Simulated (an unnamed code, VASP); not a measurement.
KI: VASP beside the unnamed code

```
CELL_PARAMETERS angstrom
-2.66257 2.66257 3.77023
2.66257 -2.66257 3.77023
2.66257 2.66257 -3.77023
ATOMIC_POSITIONS crystal
K 0.25000 0.75000 0.50000
I 0.00000 0.00000 0.00000
```

Alike in both runs: task single point; functional PBE; k mesh 6 × 6 × 6; occupations gaussian, width 0.1 eV; no spin polarisation.

|  | VASP | unnamed code |
| --- | --- | --- |
| version | VASP 6.6.1 | unnamed code |
| potentials or method | VASP PAW PBE potentials, release 64 (K_sv, I), cutoff 520 eV | scalar-relativistic, plane waves, PAW |
| valence electrons in the cell | 16 | 26 |

|  | VASP | unnamed code | unnamed code less VASP |
| --- | --- | --- | --- |
| gap on the k mesh at the Fermi level (eV) | 4.18 | 4.18 | +0.004 |
| least direct gap on the mesh (eV) | 4.19 | 4.20 | +0.005 |
| pressure (GPa) | 1.9 | 1.9 | -0.03 |

VASP's potentials hold 16 valence electrons a cell and the unnamed code's 26, so a difference there can come from the potentials and not from the codes.

Spin-orbit coupling is off throughout.

Time and hardware:

- unnamed code: 4 s of wall time on 1 thread (processor not recorded), started by `dft run input.yaml --threads 1 --pin off --max-ram 1331MiB --backend cpu --events-out ev --progress --plain --runs-dir out`.

Each time is that of a single run on a shared host, so it is rough. A time includes anything else that the run computed. The unnamed code was a development build. These times show the scale of the cost.
